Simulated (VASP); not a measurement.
Wanted: the native input for a VASP 6.6.1 run.

| Item | Value |
| --- | --- |
| Task | single point |
| Functional | LDA |
| Potentials or basis | VASP PAW LDA potentials, release 64 (B, N) |
| Cutoff | 520 eV |
| k mesh | 12 × 12 × 1 |
| Occupations | gaussian, width 0.02 eV |
| Spin | no spin polarisation |
| Dipole correction | yes |
| Further INCAR settings | ALGO = Normal; EDIFF = 1e-06; NBANDS = 11; NELMDL = -8 |

The structure of BN lies in POSCAR:

```
BN
1.0
    2.3490000000      0.0000000000      0.0000000000
   -1.1745000000      2.0342936735      0.0000000000
    0.0000000000      0.0000000000     28.0000000000
B N
1 1
Direct
    0.3333333333      0.6666666667      0.5076607143
    0.6666666667      0.3333333333      0.4923392857
```

The input as run:

INCAR

```
  ALGO = Normal
  DIPOL = 0.5 0.5 0.500
  EDIFF = 1E-6
  ENCUT = 520
  GGA_COMPAT = False
  IDIPOL = 3
  ISIF = 2
  ISMEAR = 0
  LASPH = True
  LCHARG = False
  LDIPOL = True
  LREAL = False
  LWAVE = False
  NBANDS = 11
  NELM = 120
  NELMDL = -8
  PREC = Accurate
  SIGMA = 0.02
```

KPOINTS

```
k-points
0
Gamma
  12 12 1
```

Potentials or basis: VASP PAW LDA potentials, release 64 (B, N).

Launch:

```bash
$ cat potpaw_LDA.64/B/POTCAR potpaw_LDA.64/N/POTCAR > POTCAR
$ mpirun -np 1 vasp_std > vasp.out
```

Results of the run:

The largest force is 6.182 eV/Å and the band gap on the k mesh is 2.00 eV.

Wall time 51 s on 1 thread of Intel(R) Xeon(R) Platinum 8488C (Sapphire Rapids) (shared host), peak memory 0.2 GiB.
